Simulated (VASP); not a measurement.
# GaF (P1) in VASP: single point with PBE

Aim: the single point of GaF with PBE.

Everything below comes from runs of VASP 6.6.1. Logs are shortened: lines on timing, memory, paths and dates and some standing lists are left out, and cuts for length are marked.

## (1) The cell of the first run

The typed cell holds 2 atoms: a = 4.025 Å, b = 4.025 Å, c = 4.025 Å, α = 60.00°, β = 60.00°, γ = 60.00°.

## (2) Single point, PBE (atoms moved at random)

The input, INCAR:

```
PREC = Accurate
ENCUT = 520
EDIFF = 1E-7
ISMEAR = -1
SIGMA = 0.05
LREAL = False
LASPH = True
NELM = 80
ALGO = Normal
ISIF = 2
LWAVE = False
LCHARG = False
GGA = PE
NBANDS = 17
```

The input, KPOINTS:

```
Automatic mesh
0
Gamma
  8 8 8
```

The input, POSCAR:

```
GaF
1.0
    0.0000000000      2.8462400000      2.8462400000
    2.8462400000      0.0000000000      2.8462400000
    2.8462400000      2.8462400000      0.0000000000
Ga F
1 1
Direct
    0.2455080000      0.2565900000      0.2613410000
   -0.0041280000      0.0133460000     -0.0016350000
```

Potentials or basis: VASP PAW PBE potentials, release 64 (Ga_d, F).

The run is started by

```sh
cat potpaw_PBE.64/Ga_d/POTCAR potpaw_PBE.64/F/POTCAR > POTCAR
mpirun -np 1 vasp_std > vasp.out
```

OUTCAR:

```text
PREC = Accurate
   ENCUT = 520
   EDIFF = 1E-7
   ISMEAR = -1
   LREAL = False
   LASPH = True
   NELM = 80
   ISIF = 2
   GGA = PE

 ion  position               nearest neighbor table
   1  0.246  0.257  0.261-
   2  0.996  0.013  0.998-

  LATTYP: Found a face centered cubic cell.
 ALAT       =     5.6924800000

  Lattice vectors:

 A1 = (   0.0000000000,   2.8462400000,   2.8462400000)
 A2 = (   2.8462400000,   0.0000000000,   2.8462400000)
 A3 = (   2.8462400000,   2.8462400000,   0.0000000000)

Analysis of symmetry for initial positions (statically):
=====================================================================
 Subroutine PRICEL returns:
 Original cell was already a primitive cell.

 Routine SETGRP: Setting up the symmetry group for a
 face centered cubic supercell.

 Subroutine GETGRP returns: Found  1 space group operations
 (whereof  1 operations were pure point group operations)
 out of a pool of 48 trial point group operations.

The static configuration has the point symmetry C_1 .

Analysis of symmetry for dynamics (positions and initial velocities):
=====================================================================
 Subroutine PRICEL returns:
 Original cell was already a primitive cell.

 Routine SETGRP: Setting up the symmetry group for a
 face centered cubic supercell.

 Subroutine GETGRP returns: Found  1 space group operations
 (whereof  1 operations were pure point group operations)
 out of a pool of 48 trial point group operations.

The dynamic configuration has the point symmetry C_1 .

 Subroutine INISYM returns: Found  1 space group operations
 (whereof  1 operations are pure point group operations),
 and found     1 'primitive' translations

----------------------------------------------------------------------------------------

                                     Primitive cell

  volume of cell :      46.1152

  direct lattice vectors                    reciprocal lattice vectors
     0.000000000  2.846240000  2.846240000    -0.175670358  0.175670358  0.175670358
     2.846240000  0.000000000  2.846240000     0.175670358 -0.175670358  0.175670358
     2.846240000  2.846240000  0.000000000     0.175670358  0.175670358 -0.175670358

  length of vectors
     4.025191210  4.025191210  4.025191210     0.304269986  0.304269986  0.304269986

  position of ions in fractional coordinates (direct lattice)
     0.245508000  0.256590000  0.261341000
     0.995872000  0.013346000  0.998365000

  ion indices of the primitive-cell ions
   primitive index   ion index
                 1           1
                 2           2

----------------------------------------------------------------------------------------

 KPOINTS: Automatic mesh

Automatic generation of k-mesh.
 Grid dimensions read from file:
 generate k-points for:    8    8    8

 Generating k-lattice:

  Cartesian coordinates                     Fractional coordinates (reciprocal lattice)
    -0.021958795  0.021958795  0.021958795     0.125000000  0.000000000  0.000000000
     0.021958795 -0.021958795  0.021958795     0.000000000  0.125000000  0.000000000
     0.021958795  0.021958795 -0.021958795     0.000000000  0.000000000  0.125000000

  Length of vectors
     0.038033748  0.038033748  0.038033748

  Shift w.r.t. Gamma in fractional coordinates (k-lattice)
     0.000000000  0.000000000  0.000000000

 Subroutine IBZKPT returns following result:
 ===========================================

 Found    260 irreducible k-points:

 Following reciprocal coordinates:
            Coordinates               Weight
  0.000000  0.000000  0.000000      1.000000
  0.125000  0.000000  0.000000      2.000000
  0.000000  0.125000  0.000000      2.000000
  0.000000  0.000000  0.125000      2.000000
  0.125000  0.125000  0.125000      2.000000
  0.250000  0.000000  0.000000      2.000000
[... 16 lines left out ...]
  0.125000  0.000000  0.250000      2.000000
  0.125000  0.125000 -0.125000      2.000000
 [... further k-points ...]
   k-points           NKPTS =    260   k-points in BZ     NKDIM =    260   number of bands    NBANDS=     17
   number of dos      NEDOS =    301   number of ions     NIONS =      2
   total plane-waves  NPLWV =  27000
   dimension x,y,z NGX =    30 NGY =   30 NGZ =   30
   dimension x,y,z NGXF=    60 NGYF=   60 NGZF=   60
   ions per type =               1   1
   NGX,Y,Z   is equivalent  to a cutoff of  12.39, 12.39, 12.39 a.u.
   NGXF,Y,Z  is equivalent  to a cutoff of  24.78, 24.78, 24.78 a.u.
 SYSTEM =  unknown system
   PREC   = accura    normal or accurate (medium, high low for compatibility)
   ISTART =      0    job   : 0-new  1-cont  2-samecut
   ICHARG =      2    charge: 1-file 2-atom 10-const
   ISPIN  =      1    spin polarized calculation?
   LNONCOLLINEAR =      F non collinear calculations
   LSORBIT =      F    spin-orbit coupling
   LASPH  =      T    aspherical Exc in radial PAW
   ENCUT  =  520.0 eV  38.22 Ry    6.18 a.u.   7.48  7.48  7.48*2*pi/ulx,y,z
   NELM   =     80;   NELMIN=  2; NELMDL= -5     # of ELM steps
   EDIFF  = 0.1E-06   stopping-criterion for ELM
   LREAL  =      F    real-space projection
   EDIFFG = 0.1E-05   stopping-criterion for IOM
   NSW    =      0    number of steps for IOM
   IBRION =     -1    ionic relax: 0-MD 1-quasi-New 2-CG
   NFREE  =      0    steps in history (QN), initial steepest desc. (CG)
   ISIF   =      2    stress and relaxation
   ISYM   =      2    0-nonsym 1-usesym 2-fastsym
   POTIM  = 0.5000    time-step for ionic-motion
   TEBEG  =    0.0;   TEEND  =   0.0 temperature during run
   PSTRESS=    0.0 pullay stress
   NELECT =      20.0000    total number of electrons
   NUPDOWN=      -1.0000    fix difference up-down
   EMIN   =  10.00;   EMAX   =-10.00  energy-range for DOS
   EFERMI =   0.00;   METHOD = LEGACY
   ISMEAR =    -1;   SIGMA  =   0.05  broadening in eV -4-tet -1-fermi 0-gaus
   EFERMI_NEDOS =   21; number of points for ismear=-14 and -15
   IALGO  =     38    algorithm
   IMIX   =      4    mixing-type and parameters
     AMIX     =   0.40;   BMIX     =  1.00
     AMIX_MAG =   1.60;   BMIX_MAG =  1.00
  volume/ion in A,a.u.               =      23.06       155.60
  Fermi-wavevector in a.u.,A,eV,Ry     =   1.239186  2.341723 20.892875  1.535583
  Thomas-Fermi vector in A             =   2.373680
   LORBIT       =      0    0 simple, 1 ext, 2 COOP (PROOUT), +10 PAW based schemes
   GGA     = PE    functional components
   LHFCALC =     F    Hartree Fock is set to
   AEXX    =    0.0000 exact exchange contribution
   IVDW    =     0    specifies the selected vdW correction
   LEPSILON=     F    determine dielectric tensor
   LRPA    =     F    only Hartree local field effects (RPA)
 non-spin polarized calculation
  energy-cutoff  :      520.00
  volume of cell :       46.12
 maximum number of plane-waves:      1254
 NGX is ok and might be reduce to    30
   NGX = 15   NGY = 15   NGZ = 15

 number of electron      20.0000001 magnetization

 Free energy of the ion-electron system (eV)
  ---------------------------------------------------
  ext. energy  EPLUGINS =         0.00000000
  ---------------------------------------------------
  free energy    TOTEN  =        -7.53892809 eV

  energy without entropy =       -7.53892809  energy(sigma->0) =       -7.53892809

 E-fermi :   1.0708     XC(G=0):  -7.9747

 val. band max:       -0.0482702336   @ k =  -0.2500   0.5000   0.2500
 cond. band min:       2.2188237047   @ k =   0.0000   0.5000   0.5000
 fundamental gap:      2.2670939383
 Fermi energy:         1.0708092179

 k-point     1 :       0.0000    0.0000    0.0000
  band No.  band energies     occupation
      1     -21.8501      2.00000
      2     -13.4880      2.00000
      3     -13.4876      2.00000
      4     -13.4860      2.00000
      5     -13.4652      2.00000
      6     -13.4651      2.00000
[... 9 lines left out ...]
     16      13.5088      0.00000
     17      13.6017      0.00000

 k-point     2 :       0.1250    0.0000    0.0000
  band No.  band energies     occupation
      1     -21.8438      2.00000
      2     -13.4858      2.00000
      3     -13.4853      2.00000
      4     -13.4809      2.00000
      5     -13.4654      2.00000
      6     -13.4648      2.00000
[... 9 lines left out ...]
     16      13.1387      0.00000
     17      13.1630      0.00000

 k-point     3 :       0.0000    0.1250    0.0000
  band No.  band energies     occupation
      1     -21.8439      2.00000
      2     -13.4856      2.00000
      3     -13.4849      2.00000
      4     -13.4815      2.00000
      5     -13.4654      2.00000
      6     -13.4650      2.00000
[... 9 lines left out ...]
     16      13.1660      0.00000
     17      13.1853      0.00000

 k-point     4 :       0.0000    0.0000    0.1250
  band No.  band energies     occupation
      1     -21.8437      2.00000
      2     -13.4862      2.00000
      3     -13.4860      2.00000
      4     -13.4802      2.00000
      5     -13.4649      2.00000
      6     -13.4647      2.00000
[... 9 lines left out ...]
     16      13.0940      0.00000
     17      13.1012      0.00000

 k-point     5 :       0.1250    0.1250    0.1250
  band No.  band energies     occupation
      1     -21.8439      2.00000
      2     -13.4857      2.00000
      3     -13.4849      2.00000
      4     -13.4814      2.00000
      5     -13.4654      2.00000
      6     -13.4650      2.00000
[... 9 lines left out ...]
     16      13.1622      0.00000
     17      13.1822      0.00000

 k-point     6 :       0.2500    0.0000    0.0000
  band No.  band energies     occupation
      1     -21.8283      2.00000
      2     -13.4824      2.00000
      3     -13.4818      2.00000
      4     -13.4671      2.00000
      5     -13.4645      2.00000
      6     -13.4622      2.00000
[... 9 lines left out ...]
     16      12.7089      0.00000
     17      13.4212      0.00000

 k-point     7 :       0.0000    0.2500    0.0000
  band No.  band energies     occupation
      1     -21.8286      2.00000
      2     -13.4816      2.00000
      3     -13.4812      2.00000
      4     -13.4681      2.00000
      5     -13.4648      2.00000
      6     -13.4629      2.00000
[... 9 lines left out ...]
     16      12.7353      0.00000
     17      13.4112      0.00000

 k-point     8 :       0.0000    0.0000    0.2500
  band No.  band energies     occupation
      1     -21.8278      2.00000
      2     -13.4834      2.00000
      3     -13.4833      2.00000
      4     -13.4654      2.00000
      5     -13.4626      2.00000
      6     -13.4619      2.00000
[... 9 lines left out ...]
     16      12.6137      0.00000
     17      13.4439      0.00000
[... 203 lines left out ...]
      1     -21.8416      2.00000
      2     -13.4846      2.00000
      3     -13.4835      2.00000
      4     -13.4806      2.00000
      5     -13.4666      2.00000
      6     -13.4638      2.00000
[... 9 lines left out ...]
     16      14.1295      0.00000
     17      14.1749      0.00000

 k-point    20 :       0.1250    0.0000    0.1250
  band No.  band energies     occupation
      1     -21.8416      2.00000
      2     -13.4839      2.00000
      3     -13.4838      2.00000
      4     -13.4810      2.00000
      5     -13.4665      2.00000
      6     -13.4639      2.00000
[... 9 lines left out ...]
     16      14.1082      0.00000
     17      14.1988      0.00000

 k-point    21 :       0.2500    0.1250    0.0000
  band No.  band energies     occupation
      1     -21.8293      2.00000
      2     -13.4812      2.00000
      3     -13.4795      2.00000
      4     -13.4714      2.00000
      5     -13.4660      2.00000
      6     -13.4614      2.00000
[... 9 lines left out ...]
     16      13.9311      0.00000
     17      14.0944      0.00000

 k-point    22 :       0.0000    0.2500    0.1250
  band No.  band energies     occupation
      1     -21.8295      2.00000
      2     -13.4812      2.00000
      3     -13.4786      2.00000
      4     -13.4714      2.00000
      5     -13.4662      2.00000
      6     -13.4630      2.00000
[... 9 lines left out ...]
     16      14.0250      0.00000
     17      14.0765      0.00000

 k-point    23 :       0.1250    0.0000    0.2500
  band No.  band energies     occupation
      1     -21.8291      2.00000
      2     -13.4820      2.00000
      3     -13.4803      2.00000
      4     -13.4703      2.00000
      5     -13.4651      2.00000
      6     -13.4613      2.00000
[... 9 lines left out ...]
     16      13.8895      0.00000
     17      14.0731      0.00000

 k-point    24 :       0.1250    0.1250   -0.1250
  band No.  band energies     occupation
      1     -21.8290      2.00000
      2     -13.4821      2.00000
      3     -13.4803      2.00000
      4     -13.4702      2.00000
      5     -13.4654      2.00000
      6     -13.4609      2.00000
[... 9 lines left out ...]
     16      13.8735      0.00000
     17      14.0770      0.00000

 [... further k-points ...]
[... 5 lines left out ...]
  --------------------------------------------------------------------------------------
  -------------------------------------------------------------------------------------
  Total       -0.0249981     -0.0242119     -0.0248264     -0.0058234      0.0055654      0.0090268
  in kB       -0.8685056     -0.8411900     -0.8625413     -0.2023233      0.1933591      0.3136187
  external PRESSURE =      -0.8574123 kB  Pullay stress =       0.0000000 kB

 VOLUME and BASIS-vectors are now :
 -----------------------------------------------------------------------------
  energy-cutoff  :      520.00
  volume of cell :       46.12
      direct lattice vectors                 reciprocal lattice vectors
     0.000000000  2.846240000  2.846240000    -0.175670358  0.175670358  0.175670358
     2.846240000  0.000000000  2.846240000     0.175670358 -0.175670358  0.175670358
     2.846240000  2.846240000  0.000000000     0.175670358  0.175670358 -0.175670358

 POSITION                                       TOTAL-FORCE (eV/Angst)
 -----------------------------------------------------------------------------------
      1.47416      1.44261      1.42909        -0.003825     -0.008763      0.004536
      2.87957      5.67608      2.87248         0.003825      0.008763     -0.004536
 -----------------------------------------------------------------------------------
    total drift:                                0.000049     -0.000601      0.000132

  FREE ENERGIE OF THE ION-ELECTRON SYSTEM (eV)
  ---------------------------------------------------
  free  energy   TOTEN  =        -7.5389280866 eV

  energy  without entropy=       -7.5389280866  energy(sigma->0) =       -7.53892809
```

Run time: 5.6 min. Hardware: 1 thread of Intel Xeon 8259CL, shared host; peak memory 0.32 GiB.

Results:

| Quantity | Value |
| --- | --- |
| Free energy | -7.5389 eV |
| Pressure | -0.1 GPa |
| Largest force | 0.011 eV/Å |
| Band gap on the k mesh | 2.27 eV, indirect (least direct gap 2.28 eV) |

Forces on the atoms (eV/Å):
```
Ga  -0.004 -0.009  0.005
F    0.004  0.009 -0.005
```

Levels at points of the mesh, in eV from the valence-band top:
| k point | band 7 | band 8 | band 9 | band 10 | band 11 | band 12 | band 13 | band 14 |
| --- | --- | --- | --- | --- | --- | --- | --- | --- |
| (0.00, 0.00, 0.00) | -3.94 | -3.30 | -3.24 | -3.22 | 6.49 | 6.51 | 6.59 | 9.94 |
| (0.50, 0.00, 0.00) | -5.14 | -3.43 | -3.36 | -1.04 | 2.78 | 6.35 | 6.56 | 10.52 |
| (0.00, 0.50, 0.00) | -5.09 | -3.44 | -3.37 | -1.08 | 2.76 | 6.35 | 6.54 | 10.51 |
| (0.00, 0.00, 0.50) | -5.23 | -3.39 | -3.37 | -0.96 | 2.82 | 6.43 | 6.49 | 10.54 |
| (0.50, 0.50, 0.50) | -5.10 | -3.44 | -3.37 | -1.07 | 2.76 | 6.35 | 6.55 | 10.51 |
| (0.50, 0.50, 0.00) | -5.08 | -3.67 | -3.64 | -0.01 | 2.27 | 6.08 | 6.14 | 7.62 |
| (0.00, 0.50, 0.50) | -5.08 | -3.67 | -3.64 | -0.01 | 2.27 | 6.09 | 6.14 | 7.62 |
| (0.50, 0.00, 0.50) | -5.07 | -3.69 | -3.63 | -0.01 | 2.27 | 6.06 | 6.16 | 7.62 |

Caveat: the cell differs from its parent crystal (atoms moved at random).
